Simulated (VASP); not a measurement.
Set up this calculation in VASP 6.6.1, as the native input.

- Task: single point
- Functional: PBE
- Potentials or basis: VASP PAW PBE potentials, release 64 (Rb_sv, Cl)
- Cutoff: 520 eV
- k mesh: 6 × 6 × 1
- Occupations: gaussian, width 0.01 eV
- Spin: no spin polarisation
- Dipole correction: yes
- Electric field (eV/Å): -0.1 eV/Å
- Further INCAR settings: ALGO = Normal; EDIFF = 1e-06; NBANDS = 51; EFIELD = -0.1

The structure of RbCl lies in POSCAR:

```
RbCl
1.0
    4.6527626200      0.0000000000      0.0000000000
    0.0000000000      4.6527626200      0.0000000000
    0.0000000000      0.0000000000     39.1600000000
Rb Cl
5 5
Direct
    0.5000000000      0.5000000000      0.3319713994
    0.0000000000      0.0000000000      0.4159856997
    0.5000000000      0.5000000000      0.5000000000
    0.0000000000      0.0000000000      0.5840143003
    0.5000000000      0.5000000000      0.6680286006
    0.0000000000      0.0000000000      0.3319713994
    0.5000000000      0.5000000000      0.4159856997
    0.0000000000      0.0000000000      0.5000000000
    0.5000000000      0.5000000000      0.5840143003
    0.0000000000      0.0000000000      0.6680286006
```

One way to write it, as run:

INCAR

```
SYSTEM = RbCl
PREC = Accurate ; ENCUT = 520
EDIFF = 1E-6 ; ISMEAR = 0
SIGMA = 0.01 ; LREAL = .False.
LASPH = .True. ; NELM = 80
ALGO = Normal ; ISIF = 2
LWAVE = .False. ; LCHARG = .True.
LDIPOL = .True. ; IDIPOL = 3
DIPOL = 0.5 0.5 0.500 ; GGA = PE
LELF = .True. ; LVHAR = .True.
LVACPOTAV = .True. ; NBANDS = 51
EFIELD = -0.1
```

KPOINTS

```
regular mesh
0
Gamma
  6 6 1
  0 0 0
```

Potentials or basis: VASP PAW PBE potentials, release 64 (Rb_sv, Cl).

The run is started by

```sh
$ cat potpaw_PBE.64/Rb_sv/POTCAR potpaw_PBE.64/Cl/POTCAR > POTCAR
$ mpirun -np 1 vasp_std > vasp.out
```

It gave:

```
Largest force          : 0.110 eV/Å
Band gap on the k mesh : 4.25 eV
```

Run time: 7.4 min on 1 thread of Intel(R) Xeon(R) 6975P-C (Granite Rapids), with other jobs on the host, peak memory 0.94 GiB.
